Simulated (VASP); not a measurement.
# PbW2 (P6mm) in VASP: single point with PBE

Aim: the single point of PbW2 with PBE.

Program: VASP 6.6.1. These are calculated values, not measurements. Logs are shortened: lines on timing, memory, paths and dates and some standing lists are left out, and cuts for length are marked.

### Step 1. The cell of the first run

The typed cell holds 3 atoms: a = 4.643 Å, b = 4.643 Å, c = 3.124 Å, α = 90.00°, β = 90.00°, γ = 120.00°.

The cell was generated, and may not be a known phase.

### Step 2. Single point, PBE

INCAR reads:

```
PREC = Accurate ; ENCUT = 500
EDIFF = 1E-6 ; ISMEAR = 0
SIGMA = 0.2 ; LREAL = F
LASPH = T ; NELM = 120
ALGO = Normal ; ISIF = 2
LWAVE = F ; LCHARG = T
GGA = PE ; LELF = T
LVHAR = T ; NBANDS = 28
GGA_COMPAT = F
```

KPOINTS reads:

```
Automatic mesh
0
Gamma
  5 5 5
```

POSCAR reads:

```
PbW2
1.0
    4.6427909034     -0.0000000029      0.0000000000
   -2.3213954492      4.0207748682      0.0000000000
    0.0000000000      0.0000000000      3.1236286687
Pb W
1 2
Direct
    0.0000000000      0.0000000000      0.7748586638
    0.3333333333      0.6666666667      0.2750822131
    0.6666666667      0.3333333333      0.2750822131
```

Potentials or basis: VASP PAW PBE potentials, release 64 (Pb_d, W_sv).

Run with:

```
> cat potpaw_PBE.64/Pb_d/POTCAR potpaw_PBE.64/W_sv/POTCAR > POTCAR
> mpirun -np 1 vasp_std > vasp.out
```

OUTCAR:

```text
PREC = Accurate
   ENCUT = 500
   EDIFF = 1E-6
   ISMEAR = 0
   LREAL = F
   LASPH = T
   NELM = 120
   ISIF = 2
   GGA = PE

 ion  position               nearest neighbor table
   1  0.000  0.000  0.775-   2 3.10   3 3.10   2 3.10   3 3.10   3 3.10   2 3.10   2 3.10   3 3.10
                             2 3.10   3 3.10   2 3.10   3 3.10
   2  0.333  0.667  0.275-   3 2.68   3 2.68   3 2.68   1 3.10   1 3.10   1 3.10   1 3.10   1 3.10
                             1 3.10
   3  0.667  0.333  0.275-   2 2.68   2 2.68   2 2.68   1 3.10   1 3.10   1 3.10   1 3.10   1 3.10
                             1 3.10

  LATTYP: Found a hexagonal cell.
 ALAT       =     4.6427909034
 C/A-ratio  =     0.6727911581

  Lattice vectors:

 A1 = (   4.6427909034,  -0.0000000029,   0.0000000000)
 A2 = (  -2.3213954492,   4.0207748682,   0.0000000000)
 A3 = (   0.0000000000,   0.0000000000,   3.1236286687)

Analysis of symmetry for initial positions (statically):
=====================================================================
 Subroutine PRICEL returns:
 Original cell was already a primitive cell.

 Routine SETGRP: Setting up the symmetry group for a
 hexagonal supercell.

 Subroutine GETGRP returns: Found 12 space group operations
 (whereof 12 operations were pure point group operations)
 out of a pool of 24 trial point group operations.

The static configuration has the point symmetry C_6v.

Analysis of symmetry for dynamics (positions and initial velocities):
=====================================================================
 Subroutine PRICEL returns:
 Original cell was already a primitive cell.

 Routine SETGRP: Setting up the symmetry group for a
 hexagonal supercell.

 Subroutine GETGRP returns: Found 12 space group operations
 (whereof 12 operations were pure point group operations)
 out of a pool of 24 trial point group operations.

The dynamic configuration has the point symmetry C_6v.

 Subroutine INISYM returns: Found 12 space group operations
 (whereof 12 operations are pure point group operations),
 and found     1 'primitive' translations

----------------------------------------------------------------------------------------

                                     Primitive cell

  volume of cell :      58.3107
[... 69 lines left out ...]
   NGX,Y,Z   is equivalent  to a cutoff of  12.89, 12.89, 12.77 a.u.
   NGXF,Y,Z  is equivalent  to a cutoff of  25.78, 25.78, 25.55 a.u.
 SYSTEM =  unknown system
   PREC   = accura    normal or accurate (medium, high low for compatibility)
   ISTART =      0    job   : 0-new  1-cont  2-samecut
   ICHARG =      2    charge: 1-file 2-atom 10-const
   ISPIN  =      1    spin polarized calculation?
   LNONCOLLINEAR =      F non collinear calculations
   LSORBIT =      F    spin-orbit coupling
   LASPH  =      T    aspherical Exc in radial PAW
   ENCUT  =  500.0 eV  36.75 Ry    6.06 a.u.   8.46  8.46  5.70*2*pi/ulx,y,z
   NELM   =    120;   NELMIN=  2; NELMDL= -5     # of ELM steps
   EDIFF  = 0.1E-05   stopping-criterion for ELM
   LREAL  =      F    real-space projection
[... 7 lines left out ...]
   TEBEG  =    0.0;   TEEND  =   0.0 temperature during run
   PSTRESS=    0.0 pullay stress
   NELECT =      42.0000    total number of electrons
   NUPDOWN=      -1.0000    fix difference up-down
   EMIN   =  10.00;   EMAX   =-10.00  energy-range for DOS
   EFERMI =   0.00;   METHOD = LEGACY
   ISMEAR =     0;   SIGMA  =   0.20  broadening in eV -4-tet -1-fermi 0-gaus
   EFERMI_NEDOS =   21; number of points for ismear=-14 and -15
   IALGO  =     38    algorithm
   IMIX   =      4    mixing-type and parameters
     AMIX     =   0.40;   BMIX     =  1.00
     AMIX_MAG =   1.60;   BMIX_MAG =  1.00
  volume/ion in A,a.u.               =      19.44       131.17
  Fermi-wavevector in a.u.,A,eV,Ry     =   1.467490  2.773154 29.300515  2.153527
  Thomas-Fermi vector in A             =   2.583102
   LORBIT       =      0    0 simple, 1 ext, 2 COOP (PROOUT), +10 PAW based schemes
   GGA     = PE    functional components
   LHFCALC =     F    Hartree Fock is set to
   AEXX    =    0.0000 exact exchange contribution
   IVDW    =     0    specifies the selected vdW correction
   LEPSILON=     F    determine dielectric tensor
   LRPA    =     F    only Hartree local field effects (RPA)
 non-spin polarized calculation
 Gauss-broadening in eV      SIGMA  =   0.20
  energy-cutoff  :      500.00
  volume of cell :       58.31
 maximum number of plane-waves:      1500
 NGX is ok and might be reduce to    36

 number of electron      42.0000002 magnetization

 Free energy of the ion-electron system (eV)
  ---------------------------------------------------
  ext. energy  EPLUGINS =         0.00000000
  ---------------------------------------------------
  free energy    TOTEN  =       -25.70909748 eV

  energy without entropy =      -25.65176253  energy(sigma->0) =      -25.68043000

 E-fermi :  10.2470     XC(G=0): -12.4504

 val. band max:       10.2456339864   @ k =   0.0000   0.0000   0.0000
 cond. band min:      10.3035176436   @ k =   0.2000  -0.0000   0.0000
 fundamental gap:      0.0578836572
 Fermi energy:        10.2469613519

 k-point     1 :       0.0000    0.0000    0.0000
  band No.  band energies     occupation
      1     -63.6279      2.00000
      2     -63.5127      2.00000
      3     -28.1301      2.00000
      4     -28.1301      2.00000
      5     -27.8359      2.00000
      6     -27.6714      2.00000
[... 454 lines left out ...]
     27      14.5769      0.00000
     28      15.6774      0.00000

------------------------ aborting loop because EDIFF is reached ----------------------------------------

  FORCE on cell =-STRESS in cart. coord.  units (eV):
  Direction    XX          YY          ZZ          XY          YZ          ZX
  --------------------------------------------------------------------------------------
  -------------------------------------------------------------------------------------
  Total        0.0842571      0.0842571     -0.0117341     -0.0000000      0.0000000     -0.0000000
  in kB        2.3150937      2.3150937     -0.3224136     -0.0000000      0.0000000     -0.0000000
  external PRESSURE =       1.4359246 kB  Pullay stress =       0.0000000 kB

 VOLUME and BASIS-vectors are now :
 -----------------------------------------------------------------------------
  energy-cutoff  :      500.00
  volume of cell :       58.31
      direct lattice vectors                 reciprocal lattice vectors
     4.642790903 -0.000000003  0.000000000     0.215387688  0.124354140  0.000000000
    -2.321395449  4.020774868  0.000000000     0.000000000  0.248708280  0.000000000
     0.000000000  0.000000000  3.123628669     0.000000000  0.000000000  0.320140486

 POSITION                                       TOTAL-FORCE (eV/Angst)
 -----------------------------------------------------------------------------------
      0.00000      0.00000      2.42037        -0.000000     -0.000000      0.002759
      0.00000      2.68052      0.85925         0.000000     -0.000000     -0.001379
      2.32140      1.34026      0.85925        -0.000000      0.000000     -0.001379
 -----------------------------------------------------------------------------------
    total drift:                                0.000000      0.000000     -0.000006

  FREE ENERGIE OF THE ION-ELECTRON SYSTEM (eV)
  ---------------------------------------------------
  free  energy   TOTEN  =       -25.7090974795 eV

  energy  without entropy=      -25.6517625293  energy(sigma->0) =      -25.68043000
```

OSZICAR:

```text
N       E                     dE             d eps       ncg     rms          rms(c)
DAV:   1     0.489824114175E+03    0.48982E+03   -0.22928E+04   848   0.183E+03
DAV:   2     0.177491700364E+01   -0.48805E+03   -0.47812E+03   868   0.529E+02
DAV:   3    -0.256299455350E+02   -0.27405E+02   -0.26185E+02  1056   0.133E+02
DAV:   4    -0.265455502614E+02   -0.91560E+00   -0.90113E+00  1072   0.231E+01
DAV:   5    -0.265658585215E+02   -0.20308E-01   -0.20288E-01  1052   0.356E+00    0.207E+01
DAV:   6    -0.258803063715E+02    0.68555E+00   -0.11356E+00   992   0.910E+00    0.840E+00
DAV:   7    -0.257175208890E+02    0.16279E+00   -0.38248E-01  1052   0.598E+00    0.108E+00
DAV:   8    -0.257098252732E+02    0.76956E-02   -0.18589E-02  1048   0.110E+00    0.295E-01
DAV:   9    -0.257090985363E+02    0.72674E-03   -0.19971E-03  1076   0.525E-01    0.973E-02
DAV:  10    -0.257090990607E+02   -0.52439E-06   -0.16320E-04  1168   0.150E-01    0.183E-02
DAV:  11    -0.257090981338E+02    0.92695E-06   -0.18086E-05   976   0.306E-02    0.471E-03
DAV:  12    -0.257090974795E+02    0.65424E-06   -0.10896E-06   616   0.852E-03
   1 F= -.25709097E+02 E0= -.25680430E+02  d E =-.573350E-01
```

Wall time 38 s (1 thread of Intel Xeon (Emerald Rapids), shared host); peak memory 0.18 GiB.

What came out:

- Free energy: -25.7091 eV
- Pressure: 0.1 GPa
- Band gap on the k mesh: zero (bands 21 and 22 overlap by 0.71 eV)

Forces in eV/Å, atoms in the order of the input:
```
Pb   0.000  0.000  0.003
W    0.000  0.000 -0.001
W    0.000  0.000 -0.001
```

Levels at points of the mesh, in eV from the Fermi level:
```
           k point  band 17  band 18  band 19  band 20  band 21  band 22  band 23  band 24  band 25  band 26
(0.00, 0.00, 0.00)    -3.27    -1.84    -0.98    -0.98    -0.61     0.00     0.00     2.48     2.48     4.90
```

Caveat: the k points lie up to 0.40 Å⁻¹ apart, too coarse for converged energies and pressures of a metal; spin-orbit coupling is left out, which moves the levels of the heavy elements.

The gap in the log of VASP goes by the Fermi energy; the results here count the filled bands.